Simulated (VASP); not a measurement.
Write the native input for VASP 6.6.1 that does the following.

```
Task                   : single point
Functional             : PBE
Potentials or basis    : VASP PAW PBE potentials, release 64 (Co_sv)
Cutoff                 : 690 eV
k mesh                 : 11 × 11 × 11
Occupations            : fermi-dirac, width 0.05 eV
Spin                   : collinear spin, ferromagnetic start
Starting moments       : [2.5] μB
Fixed moment           : 2.5 μB
Dipole correction      : no
Further INCAR settings : ALGO = Normal; EDIFF = 1e-06; NBANDS = 18
```

The structure of Co lies in POSCAR:

```
Co
1.0
   -1.4145745000      1.3929095500      1.3921574700
    1.4429802800     -1.3751271500      1.4027808400
    1.4112696000      1.3718222500     -1.3743750600
Co
1
Direct
    0.0000000000      0.0000000000      0.0000000000
```

These files were run (other wordings do the same):

INCAR

```
SYSTEM = Co
PREC = Accurate ; ENCUT = 690
EDIFF = 1E-6 ; ISMEAR = -1
SIGMA = 0.05 ; LREAL = .False.
LASPH = .True. ; NELM = 200
ALGO = Normal ; ISIF = 2
LWAVE = .False. ; LCHARG = .False.
ISPIN = 2 ; MAGMOM = 2.5
LORBIT = 11 ; NUPDOWN = 2.5
LMAXMIX = 4 ; GGA = PE
NBANDS = 18 ; GGA_COMPAT = .False.
```

KPOINTS

```
regular mesh
0
Gamma
  11 11 11
  0 0 0
```

Potentials or basis: VASP PAW PBE potentials, release 64 (Co_sv).

The run is started by

```sh
$ cat potpaw_PBE.64/Co_sv/POTCAR > POTCAR
$ mpirun -np 1 vasp_std > vasp.out
```

Results of the run:

- Pressure: 16.6 GPa
- Net moment: 2.50 μB per cell
- Site moments: Co +2.37 μB
- Valence electrons inside the program's atomic spheres: Co 14.97

Caveat: the cell stands under pressure; the total moment is fixed, so each spin has its own Fermi level and the state may be an excited one.

It took 5.3 min on 1 thread of Intel(R) Xeon(R) Platinum 8259CL CPU @ 2.50GHz (Skylake/Cascade Lake), with other jobs on the host, peak memory 0.38 GiB.
